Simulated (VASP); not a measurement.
A run of VASP 6.6.1 is set up as follows.

INCAR

```
SYSTEM = TiB
ALGO = Normal ; EDIFF = 1E-6
ENCUT = 500 ; GGA = PE
GGA_COMPAT = .False. ; ISIF = 2
ISMEAR = 0 ; LASPH = .True.
LCHARG = .False. ; LREAL = .False.
LWAVE = .False. ; NBANDS = 14
NELM = 120 ; PREC = Accurate
SIGMA = 0.1
```

KPOINTS

```
k-points
0
Gamma
  24 24 12
  0 0 0
```

POSCAR

```
TiB
1.0
    2.6602189638      0.0000000000      0.0000000000
   -1.3301094819      2.3038172023      0.0000000000
    0.0000000000      0.0000000000      4.5053027604
Ti B
1 1
Direct
    0.0000000000      0.0000000000      0.5000000000
    0.0000000000      0.0000000000      0.0000000000
```

Potentials or basis: VASP PAW PBE potentials, release 64 (Ti_sv, B).

Launch:

```sh
$ cat potpaw_PBE.64/Ti_sv/POTCAR potpaw_PBE.64/B/POTCAR > POTCAR
$ mpirun -np 1 vasp_std > vasp.out
```

Q: What does it give for the band gap on the k mesh?

A: Zero (an odd number of electrons rules out a gap without spin polarisation).

Q: What does it give for the pressure?

A: -0.3 GPa.

Stress tensor (GPa, compression positive):
```
-0.32  0.00  0.00
 0.00 -0.32  0.00
 0.00  0.00 -0.22
```

Caveat: an odd number of electrons without spin polarisation forces a metal; a magnetic or distorted state may lie lower.

The PBE single point behind this (2 atoms in its input) took 99 s of wall time on one MPI rank of Intel Xeon (Emerald Rapids). The host was shared, so the time is rough.
